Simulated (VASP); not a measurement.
# MnSb (Fm-3m) in VASP: single point with PBEsol

Aim: the single point of MnSb with PBEsol.

Program: VASP 6.6.1. These are calculated values, not measurements. Logs are shortened: lines on timing, memory, paths and dates and some standing lists are left out, and cuts for length are marked.

### 1 The cell of the first run

It takes space group Fm-3m (No. 225, cubic). Conventional cell: a = 5.590 Å, b = 5.590 Å, c = 5.590 Å, α = 90.00°, β = 90.00°, γ = 90.00°. Within 3.7 Å of Mn (site symmetry m-3m) lie 6 Sb at 2.80 Å. Sb (site symmetry m-3m) has 6 Mn at 2.80 Å within 3.7 Å.

### 2 Single point, PBEsol

INCAR reads:

```
SYSTEM = MnSb
PREC     = Accurate       ! precision mode
ENCUT    = 500            ! plane-wave cutoff, eV
EDIFF    = 1E-6           ! SCF threshold, eV
ISMEAR   = -1             ! smearing method
SIGMA    = 0.1            ! smearing width, eV
LREAL    = .False.        ! projectors in reciprocal space
LASPH    = .True.         ! aspherical terms in the spheres
NELM     = 120            ! most SCF steps
ALGO     = Normal         ! electronic algorithm
ISIF     = 2              ! what is computed and relaxed
LWAVE    = .False.        ! write WAVECAR
LCHARG   = .False.        ! write CHGCAR
GGA      = PS             ! functional
NBANDS   = 26             ! bands
GGA_COMPAT= .False.
```

KPOINTS reads:

```
Automatic mesh
0
Gamma
  9 9 9
  0 0 0
```

POSCAR reads:

```
MnSb
1.0
    0.0000000000      2.7950160000      2.7950160000
    5.5900320000      0.0000000000      5.5900320000
    2.7950160000      2.7950160000      0.0000000000
Mn Sb
2 2
Direct
    0.0000000000      0.0000000000      0.0000000000
    0.0000000000      0.5000000000      0.0000000000
    0.5000000000      0.2500000000      0.5000000000
    0.5000000000      0.7500000000      0.5000000000
```

Potentials or basis: VASP PAW PBE potentials, release 64 (Mn_pv, Sb).

The run is started by

```
cat potpaw_PBE.64/Mn_pv/POTCAR potpaw_PBE.64/Sb/POTCAR > POTCAR
mpirun -np 1 vasp_std > vasp.out
```

OUTCAR:

```text
SYSTEM = MnSb
   PREC = Accurate
   ENCUT = 500
   EDIFF = 1E-6
   ISMEAR = -1
   LREAL = .False.
   LASPH = .True.
   NELM = 120
   ISIF = 2
   GGA = PS

 ion  position               nearest neighbor table
   1  0.000  0.000  0.000-   4 2.80   3 2.80   4 2.80   3 2.80   4 2.80   3 2.80
   2  0.000  0.500  0.000-   3 2.80   3 2.80   4 2.80   3 2.80   4 2.80   4 2.80
   3  0.500  0.250  0.500-   1 2.80   1 2.80   2 2.80   1 2.80   2 2.80   2 2.80
   4  0.500  0.750  0.500-   2 2.80   1 2.80   2 2.80   1 2.80   2 2.80   1 2.80

  LATTYP: Found a trigonal (rhomboedric) cell.
 ALAT       =     6.8463630229
 COS(alpha) =     0.8333333333

  Lattice vectors:

 A1 = (   2.7950160000,  -5.5900320000,   2.7950160000)
 A2 = (   5.5900320000,  -2.7950160000,   2.7950160000)
 A3 = (   2.7950160000,  -2.7950160000,   5.5900320000)

Analysis of symmetry for initial positions (statically):
=====================================================================
 Subroutine PRICEL returns following result:

  LATTYP: Found a face centered cubic cell.
 ALAT       =     5.5900320000

  Lattice vectors:

 A1 = (   0.0000000000,   2.7950160000,   2.7950160000)
 A2 = (   2.7950160000,   0.0000000000,   2.7950160000)
 A3 = (   2.7950160000,   2.7950160000,   0.0000000000)

   2 primitive cells build up your supercell.

 Routine SETGRP: Setting up the symmetry group for a
 trigonal (rhombohedral) supercell.

 Subroutine GETGRP returns: Found 12 space group operations
 (whereof 12 operations were pure point group operations)
 out of a pool of 12 trial point group operations.

The static configuration has the point symmetry D_3d.

Analysis of symmetry for dynamics (positions and initial velocities):
=====================================================================
 Subroutine PRICEL returns following result:

  LATTYP: Found a face centered cubic cell.
 ALAT       =     5.5900320000

  Lattice vectors:

 A1 = (   0.0000000000,   2.7950160000,   2.7950160000)
 A2 = (   2.7950160000,   0.0000000000,   2.7950160000)
 A3 = (   2.7950160000,   2.7950160000,   0.0000000000)

   2 primitive cells build up your supercell.

 Routine SETGRP: Setting up the symmetry group for a
 trigonal (rhombohedral) supercell.

 Subroutine GETGRP returns: Found 12 space group operations
 (whereof 12 operations were pure point group operations)
 out of a pool of 12 trial point group operations.

The dynamic configuration has the point symmetry D_3d.

 Subroutine INISYM returns: Found 12 space group operations
 (whereof 12 operations are pure point group operations),
 and found     2 'primitive' translations

----------------------------------------------------------------------------------------

                                     Primitive cell

  volume of cell :      43.6700

  direct lattice vectors                    reciprocal lattice vectors
     0.000000000  2.795016000  2.795016000    -0.178889853  0.178889853  0.178889853
     2.795016000  0.000000000  2.795016000     0.178889853 -0.178889853  0.178889853
     2.795016000  2.795016000  0.000000000     0.178889853  0.178889853 -0.178889853

  length of vectors
     3.952749534  3.952749534  3.952749534     0.309846314  0.309846314  0.309846314

  position of ions in fractional coordinates (direct lattice)
     0.000000000  0.000000000  0.000000000
     0.500000000  0.500000000  0.500000000

  ion indices of the primitive-cell ions
   primitive index   ion index
                 1           1
                 2           3

----------------------------------------------------------------------------------------

 KPOINTS: Automatic mesh

Automatic generation of k-mesh.
 Grid dimensions read from file:
 generate k-points for:    9    9    9

 Generating k-lattice:

  Cartesian coordinates                     Fractional coordinates (reciprocal lattice)
    -0.019876650  0.019876650  0.019876650     0.111111111  0.000000000  0.000000000
     0.009938325 -0.009938325  0.009938325     0.000000000  0.111111111  0.000000000
     0.019876650  0.019876650 -0.019876650     0.000000000  0.000000000  0.111111111

  Length of vectors
     0.034427368  0.017213684  0.034427368

  Shift w.r.t. Gamma in fractional coordinates (k-lattice)
     0.000000000  0.000000000  0.000000000

 Subroutine IBZKPT returns following result:
 ===========================================

 Found     85 irreducible k-points:

 Following reciprocal coordinates:
            Coordinates               Weight
  0.000000  0.000000  0.000000      1.000000
  0.111111  0.000000  0.000000      6.000000
  0.222222  0.000000  0.000000      6.000000
  0.333333  0.000000  0.000000      6.000000
  0.444444  0.000000  0.000000      6.000000
  0.000000  0.111111  0.000000      2.000000
[... 16 lines left out ...]
 -0.111111  0.222222  0.000000      6.000000
  0.000000  0.333333  0.000000      2.000000
 [... further k-points ...]
   k-points           NKPTS =     85   k-points in BZ     NKDIM =     85   number of bands    NBANDS=     26
   number of dos      NEDOS =    301   number of ions     NIONS =      4
   total plane-waves  NPLWV =  54000
   dimension x,y,z NGX =    30 NGY =   60 NGZ =   30
   dimension x,y,z NGXF=    60 NGYF=  120 NGZF=   60
   ions per type =               2   2
   NGX,Y,Z   is equivalent  to a cutoff of  12.62, 12.62, 12.62 a.u.
   NGXF,Y,Z  is equivalent  to a cutoff of  25.23, 25.23, 25.23 a.u.
 SYSTEM =  MnSb
   PREC   = accura    normal or accurate (medium, high low for compatibility)
   ISTART =      0    job   : 0-new  1-cont  2-samecut
   ICHARG =      2    charge: 1-file 2-atom 10-const
   ISPIN  =      1    spin polarized calculation?
   LNONCOLLINEAR =      F non collinear calculations
   LSORBIT =      F    spin-orbit coupling
   LASPH  =      T    aspherical Exc in radial PAW
   ENCUT  =  500.0 eV  36.75 Ry    6.06 a.u.   7.21 14.41  7.21*2*pi/ulx,y,z
   NELM   =    120;   NELMIN=  2; NELMDL= -5     # of ELM steps
   EDIFF  = 0.1E-05   stopping-criterion for ELM
   LREAL  =      F    real-space projection
   EDIFFG = 0.1E-04   stopping-criterion for IOM
   NSW    =      0    number of steps for IOM
   IBRION =     -1    ionic relax: 0-MD 1-quasi-New 2-CG
   NFREE  =      0    steps in history (QN), initial steepest desc. (CG)
   ISIF   =      2    stress and relaxation
   ISYM   =      2    0-nonsym 1-usesym 2-fastsym
   POTIM  = 0.5000    time-step for ionic-motion
   TEBEG  =    0.0;   TEEND  =   0.0 temperature during run
   PSTRESS=    0.0 pullay stress
   NELECT =      36.0000    total number of electrons
   NUPDOWN=      -1.0000    fix difference up-down
   EMIN   =  10.00;   EMAX   =-10.00  energy-range for DOS
   EFERMI =   0.00;   METHOD = LEGACY
   ISMEAR =    -1;   SIGMA  =   0.10  broadening in eV -4-tet -1-fermi 0-gaus
   EFERMI_NEDOS =   21; number of points for ismear=-14 and -15
   IALGO  =     38    algorithm
   IMIX   =      4    mixing-type and parameters
     AMIX     =   0.40;   BMIX     =  1.00
     AMIX_MAG =   1.60;   BMIX_MAG =  1.00
  volume/ion in A,a.u.               =      21.83       147.35
  Fermi-wavevector in a.u.,A,eV,Ry     =   1.218348  2.302344 20.196106  1.484372
  Thomas-Fermi vector in A             =   2.353638
   LORBIT       =      0    0 simple, 1 ext, 2 COOP (PROOUT), +10 PAW based schemes
   GGA     = PS    functional components
   LHFCALC =     F    Hartree Fock is set to
   AEXX    =    0.0000 exact exchange contribution
   IVDW    =     0    specifies the selected vdW correction
   LEPSILON=     F    determine dielectric tensor
   LRPA    =     F    only Hartree local field effects (RPA)
 non-spin polarized calculation
  energy-cutoff  :      500.00
  volume of cell :       87.34
 maximum number of plane-waves:      2235
 NGX is ok and might be reduce to    30

 number of electron      35.9999974 magnetization

 Free energy of the ion-electron system (eV)
  ---------------------------------------------------
  ext. energy  EPLUGINS =         0.00000000
  ---------------------------------------------------
  free energy    TOTEN  =       -24.77515133 eV

  energy without entropy =      -24.33376027  energy(sigma->0) =      -24.55445580

 E-fermi :   6.9685     XC(G=0): -10.7438

 val. band max:        6.9523279338   @ k =   0.4444   0.2222   0.0000
 cond. band min:       6.9726130958   @ k =  -0.3333   0.0000   0.2222
 fundamental gap:      0.0202851619
 Fermi energy:         6.9685447172

 k-point     1 :       0.0000    0.0000    0.0000
  band No.  band energies     occupation
      1     -40.4454      2.00000
      2     -40.4415      2.00000
      3     -40.4415      2.00000
      4     -40.4414      2.00000
      5     -40.4414      2.00000
      6     -40.4414      2.00000
[... 18 lines left out ...]
     25      11.4275      0.00000
     26      12.5999      0.00000

 k-point     2 :       0.1111    0.0000    0.0000
  band No.  band energies     occupation
      1     -40.4452      2.00000
      2     -40.4420      2.00000
      3     -40.4419      2.00000
      4     -40.4417      2.00000
      5     -40.4415      2.00000
      6     -40.4414      2.00000
[... 18 lines left out ...]
     25      11.8317      0.00000
     26      13.1733      0.00000

 k-point     3 :       0.2222    0.0000    0.0000
  band No.  band energies     occupation
      1     -40.4448      2.00000
      2     -40.4431      2.00000
      3     -40.4426      2.00000
      4     -40.4421      2.00000
      5     -40.4415      2.00000
      6     -40.4415      2.00000
[... 572 lines left out ...]
 k-point    23 :      -0.1111    0.2222    0.0000
  band No.  band energies     occupation
      1     -40.4445      2.00000
      2     -40.4424      2.00000
      3     -40.4418      2.00000
      4     -40.4418      2.00000
      5     -40.4417      2.00000
      6     -40.4414      2.00000
[... 18 lines left out ...]
     25      12.1804      0.00000
     26      13.1019      0.00000

 k-point    24 :       0.0000    0.3333    0.0000
  band No.  band energies     occupation
      1     -40.4444      2.00000
      2     -40.4424      2.00000
      3     -40.4415      2.00000
      4     -40.4415      2.00000
      5     -40.4415      2.00000
      6     -40.4415      2.00000
[... 18 lines left out ...]
     25      11.9913      0.00000
     26      13.2316      0.00000

 [... further k-points ...]

------------------------ aborting loop because EDIFF is reached ----------------------------------------

  FORCE on cell =-STRESS in cart. coord.  units (eV):
  Direction    XX          YY          ZZ          XY          YZ          ZX
  --------------------------------------------------------------------------------------
  -------------------------------------------------------------------------------------
  Total       -9.2819958     -9.2819958     -9.2819958     -0.0011240     -0.0011240      0.0011240
  in kB     -170.2703635   -170.2703635   -170.2703635     -0.0206192     -0.0206192      0.0206192
  external PRESSURE =    -170.2703635 kB  Pullay stress =       0.0000000 kB

 VOLUME and BASIS-vectors are now :
 -----------------------------------------------------------------------------
  energy-cutoff  :      500.00
  volume of cell :       87.34
      direct lattice vectors                 reciprocal lattice vectors
     0.000000000  2.795016000  2.795016000    -0.178889853  0.178889853  0.178889853
     5.590032000  0.000000000  5.590032000     0.089444926 -0.089444926  0.089444926
     2.795016000  2.795016000  0.000000000     0.178889853  0.178889853 -0.178889853

 POSITION                                       TOTAL-FORCE (eV/Angst)
 -----------------------------------------------------------------------------------
      0.00000      0.00000      0.00000        -0.000000     -0.000000     -0.000000
      2.79502      0.00000      2.79502        -0.000000     -0.000000     -0.000000
      2.79502      2.79502      2.79502         0.000000      0.000000     -0.000000
      5.59003      2.79502      5.59003         0.000000     -0.000000      0.000000
 -----------------------------------------------------------------------------------
    total drift:                                0.000000      0.000000      0.000000

  FREE ENERGIE OF THE ION-ELECTRON SYSTEM (eV)
  ---------------------------------------------------
  free  energy   TOTEN  =       -24.7751513345 eV

  energy  without entropy=      -24.3337602746  energy(sigma->0) =      -24.55445580
```

Run time: 4 min. Hardware: 1 thread of Intel Xeon 8481C, shared host; peak memory 0.33 GiB.

What came out:

```
Free energy            : -24.7752 eV
Pressure               : -17.0 GPa
Band gap on the k mesh : 0.01 eV
```

Levels at points of the mesh, in eV from the valence-band top:
```
           k point  band 14  band 15  band 16  band 17  band 18  band 19  band 20  band 21  band 22  band 23
(0.00, 0.00, 0.00)    -0.69    -0.60    -0.60    -0.17    -0.17     0.07     1.61     1.61     1.61     3.77
```

Caveat: the cell stands under tension; the smearing spreads over this small gap; the PAW data sets were made with another functional, which shifts forces and pressure a little; spin-orbit coupling is left out, which moves the levels of the heavy elements; an odd mesh through Γ misses points on the zone boundary, where band edges can lie.
